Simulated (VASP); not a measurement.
**Bi: single point with PBE**

The system is Bi.

```
Bi
1.0
     1.51037   -0.87201    4.85283
     0.00000    1.74402    4.85283
    -1.51037   -0.87201    4.85283
Bi
2
Cartesian
  0.0000 0.0000 3.6396
  0.0000 0.0000 -3.6396
```

```yaml
Program: VASP 6.6.1
Task: single point
Functional: PBE
Potentials_or_basis: VASP PAW PBE potentials, release 64 (Bi_d)
Cutoff: 520 eV
k_mesh: 11 × 11 × 11
Occupations: fermi-dirac, width 0.05 eV
Spin: no spin polarisation
```

```json
{
 "Pressure": "84.1 GPa",
 "Band gap on the k mesh": "zero (bands 15 and 16 overlap by 10.26 eV)"
}
```

Stress tensor (GPa, compression positive):
```
84.23  0.00  0.00
 0.00 84.23  0.00
 0.00  0.00 83.94
```

Levels at points of the mesh, in eV from the Fermi level:
```csv
k point,band 11,band 12,band 13,band 14,band 15,band 16,band 17,band 18,band 19,band 20
"(0.00, 0.00, 0.00)",-18.31,-11.73,-8.94,5.40,5.40,7.51,7.93,8.33,8.33,9.00
```

Wall time 6.2 min on 1 thread of AMD EPYC 7R13, with other jobs on the host, peak memory 0.3 GiB.

Caveat: the cell stands under pressure; spin-orbit coupling is left out, which moves the levels of the heavy elements.
